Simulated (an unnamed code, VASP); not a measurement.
One calculation of CoO, two programs

```xyz
4
Lattice="2.8122 0.0000 0.0000 0.0000 2.8122 0.0000 0.0000 0.0000 5.6244" Properties=species:S:1:pos:R:3 pbc="T T T"
Co    0.0000    2.8122    5.6244
Co    0.0000    2.8122    2.8122
O     1.4061    1.4061    1.4061
O     1.4061    1.4061    4.2183
```

Alike in both runs: task single point; functional PBE; k mesh 10 × 10 × 5; occupations gaussian, width 0.02 eV; collinear spin; Hubbard terms Co d U = 3.32 eV.

```csv
,VASP,unnamed code
version,VASP 6.6.1,unnamed code
potentials or method,"VASP PAW PBE potentials, release 64 (Co_sv, O)","scalar-relativistic, plane waves, PAW"
plane-wave cutoff (eV),700,420
valence electrons in the cell,46,46
```

The unnamed code gave:

| Property | Result |
| --- | --- |
| gap on the k mesh at the Fermi level (eV) | 0.33 |
| least direct gap on the mesh (eV) | 0.83 |
| pressure (GPa) | -21.9 |
| net moment per atom (μB) | 0.00 |
| size of the moment on the site where the two differ most (μB) | 2.62 |

Task: Estimate VASP's values.

Result: gap on the k mesh at the Fermi level (eV): 0.40; least direct gap on the mesh (eV): 0.89; pressure (GPa): -23.6; net moment per atom (μB): 0.00; size of the moment on the site where the two differ most (μB): 2.62.

Site moments also hang on the region over which each program counts them. The programs project onto different local orbitals, so the same U acts differently, and such runs can settle in different states.

Cost of the runs:

|  | VASP | unnamed code |
| --- | --- | --- |
| wall time | not given | 21 s |
| run on | 1 core | 1 thread |
| processor | Intel Xeon Platinum 8375C (Ice Lake) | AMD EPYC 9R45 (Zen 5) |
| launch command | `mpirun -np 1 vasp_std > vasp.out` | `dft run input.yaml --threads 1 --pin off --max-ram 2560MiB --backend cpu --events-out ev --progress --plain --runs-dir out` |

Each run was timed once on a shared host, so it is rough. A run may also have computed things that aren't shown. The unnamed code was a development build.
